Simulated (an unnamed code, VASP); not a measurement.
## Ge2Sb3Se: VASP beside the unnamed code

The input INCAR:

```
SYSTEM = Ge2Sb3Se
  PREC = Accurate
  ENCUT = 600
  EDIFF = 1E-6
  ISMEAR = 0
  SIGMA = 0.1
  LREAL = .FALSE.
  LASPH = .TRUE.
  NELM = 60
  ALGO = Fast
  ISIF = 3
  LWAVE = .FALSE.
  LCHARG = .FALSE.
  GGA = PE
  IBRION = 2
  NSW = 100
  EDIFFG = -0.01
```

Contents of KPOINTS:

```
regular mesh
0
G
  10 10 10
  0 0 0
```

File POSCAR:

```
Ge2Sb3Se
1.0
   -2.8458676844      2.8458676844      5.3198392955
    2.8458676844     -2.8458676844      5.3198392955
    2.8458676844      2.8458676844     -5.3198392955
Ge Sb Se
2 3 1
Direct
    0.7363626183      0.7363626183      0.0000000000
    0.2636373817      0.2636373817      0.0000000000
    0.7500000000      0.2500000000      0.5000000000
    0.2500000000      0.7500000000      0.5000000000
    0.0000000000      0.0000000000      0.0000000000
    0.5000000000      0.5000000000      0.0000000000
```

Input for the unnamed code:

```yaml
crystal:
  lattice:
    - [-2.8458676844, 2.8458676844, 5.3198392955]
    - [2.8458676844, -2.8458676844, 5.3198392955]
    - [2.8458676844, 2.8458676844, -5.3198392955]
  atoms:
    - { symbol: Ge, position: [0.7363626183, 0.7363626183, 0.0] }
    - { symbol: Ge, position: [0.2636373817, 0.2636373817, 0.0] }
    - { symbol: Sb, position: [0.75, 0.25, 0.5] }
    - { symbol: Sb, position: [0.25, 0.75, 0.5] }
    - { symbol: Sb, position: [0.0, 0.0, 0.0] }
    - { symbol: Se, position: [0.5, 0.5, 0.0] }
basis:
  ecutwfc: 420
kpoints:
  mp_grid: { grid: [10, 10, 10] }
hamiltonian:
  xc: pbe
scf:
  occupations: { method: gaussian, width: 0.1 }
output:
  forces: true
  stress: true
  eigenvalues: true
  write_density: true
  write_potential: true
  elf: true
  volumetric_format: npy
relax:
  adjacent_minimum: "off"
  f_tol: 0.01
  max_steps: 80
  cell: { stress_tol: 0.05 }
```

Alike in both runs: task relaxation of cell and atoms; functional PBE; k mesh 10 × 10 × 10; occupations gaussian, width 0.1 eV; no spin polarisation.

|  | VASP | unnamed code |
| --- | --- | --- |
| version | VASP 6.6.1 | unnamed code |
| potentials or method | VASP PAW PBE potentials, release 64 (Ge_d, Sb, Se) | scalar-relativistic, plane waves, PAW |
| plane-wave cutoff (eV) | 600 | 420 |
| valence electrons in the cell | 49 | 89 |

The unnamed code gave:

* gap on the k mesh at the Fermi level, each at its own relaxed structure (eV): none
* relaxed volume (Å³/atom): 28.39
* relaxed length of the cell vector where the two differ most in proportion (Å): 6.691

**Question.** What did VASP give for the same quantities?

**Answer.** gap on the k mesh at the Fermi level, each at its own relaxed structure (eV): none; relaxed volume (Å³/atom): 28.35; relaxed length of the cell vector where the two differ most in proportion (Å): 6.688.

A gap of «none» marks a metal or a gap that the smearing closes. VASP's potentials hold 49 valence electrons a cell and the unnamed code's 89, so a difference there can come from the potentials and not from the codes.

Spin-orbit coupling is off throughout.

Time and hardware:

- unnamed code: 11 min of wall time on 1 thread of an Intel Xeon at 2.5 GHz (Skylake/Cascade Lake), started by `dft run input.yaml --threads 1 --pin off --max-ram 2560MiB --backend cpu --events-out ev --progress --plain --runs-dir out`.

Each run was timed once on a host shared with other jobs, which can slow it. The unnamed code's time covers its whole relaxation, of 6 steps. The unnamed code was a development build.
